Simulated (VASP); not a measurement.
Runs of VASP 6.6.1 on Pt. The structure is that of space group Im-3m (No. 229), or close to it. The cells are those of the table. This isn't the form of Pt at room conditions, which is fcc.

```csv
task,level,potentials or basis,cell,gap on the mesh (eV),pressure (GPa),relaxed volume (Å³/atom)
relaxation of cell and atoms,LDA,"VASP PAW LDA potentials, release 64 (Pt)","relaxed from a = 2.744 Å, angles 109.5°, 1 atom",none,0.1,14.97
single point,BLYP+D3(BJ),"VASP PAW PBE potentials, release 64 (Pt)","a = 2.724 Å, angles 109.5°, 1 atom",none,(a),-
single point,LDA,"VASP PAW LDA potentials, release 64 (Pt)","a = 2.687 Å, angles 109.5°, 1 atom",none,0.8,-
relaxation of cell and atoms,PBEsol+D3(BJ),"VASP PAW PBE potentials, release 64 (Pt)","relaxed from a = 2.744 Å, angles 109.5°, 1 atom",none,0.0,(b)
relaxation of cell and atoms,BLYP+D3(BJ),"VASP PAW PBE potentials, release 64 (Pt)","relaxed from a = 2.744 Å, angles 109.5°, 1 atom",none,0.0,15.65
single point,PBEsol+D3(BJ),"VASP PAW PBE potentials, release 64 (Pt)","a = 2.679 Å, angles 109.5°, 1 atom",none,-0.3,-
```

Alike in all rows: no spin polarisation; k mesh 13 × 13 × 13; cutoff (eV) 500; smearing fermi-dirac 0.1 eV.

**Question.** Fill in the values left out.

**Answer.** (a) 1.4; (b) 14.78.

Caveats: spin-orbit coupling is left out, which moves the levels of the heavy elements; the PAW data sets were made with another functional, which shifts forces and pressure a little (at least some runs); the dispersion term is far too large for a dense solid, which distorts pressure and volume (at least some runs).

A k mesh can miss the band edges, and the runs leave out spin-orbit coupling on Pt.

A gap of «none» marks levels without a gap at the run's occupations.

Wall-clock times: PBEsol+D3(BJ) single point, 14 s; LDA single point, 16 s; BLYP+D3(BJ) single point, 18 s; LDA cell relaxation, 48 s; BLYP+D3(BJ) cell relaxation, 58 s; PBEsol+D3(BJ) cell relaxation, 61 s. They ran on one MPI rank of AMD EPYC 7R13. Launch command: `mpirun -np 1 vasp_std > vasp.out`. This isn't a like-for-like benchmark. The hosts were shared, so the times are rough.
